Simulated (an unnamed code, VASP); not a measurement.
# AlNi in VASP and in the unnamed code

```
Al Ni
1.0
     2.07665   -2.07661    0.00000
     2.07665    2.07661    0.00000
     0.00000    0.00000    2.74580
Al Ni
1 1
Direct
  0.00000 0.00000 0.00000
  0.50000 0.50000 0.50000
```

Alike in both runs: task single point; functional PBE; k mesh 16 × 16 × 16; occupations gaussian, width 0.15 eV; no spin polarisation.

```csv
,VASP,unnamed code
version,VASP 6.6.1,unnamed code
potentials or method,"VASP PAW PBE potentials, release 64 (Al, Ni)","scalar-relativistic, plane waves, PAW"
plane-wave cutoff (eV),520,520
valence electrons in the cell,13,21
```

|  | VASP | unnamed code | unnamed code less VASP |
| --- | --- | --- | --- |
| gap on the k mesh at the Fermi level (eV) | none | none | - |
| pressure (GPa) | 4.0 | 4.0 | +0.01 |
| traceless stress, the component that is largest in VASP (GPa) | 4.27 | 4.19 | -0.082 |

A gap of «none» marks a metal or a gap that the smearing closes. VASP's potentials hold 13 valence electrons a cell and the unnamed code's 21, so a difference there can come from the potentials and not from the codes. The unnamed code's warnings: near symmetry operations not taken.

Time and hardware:

- unnamed code: 15 s of wall time on 2 threads of an Arm Neoverse N1, started by `dft run input.yaml --threads 2 --pin off --max-ram 4096MiB --backend cpu --events-out ev --progress --plain --runs-dir out`.

Each time is that of a single run on a shared host, so it is rough. A time includes anything else that the run computed. The unnamed code was a development build.
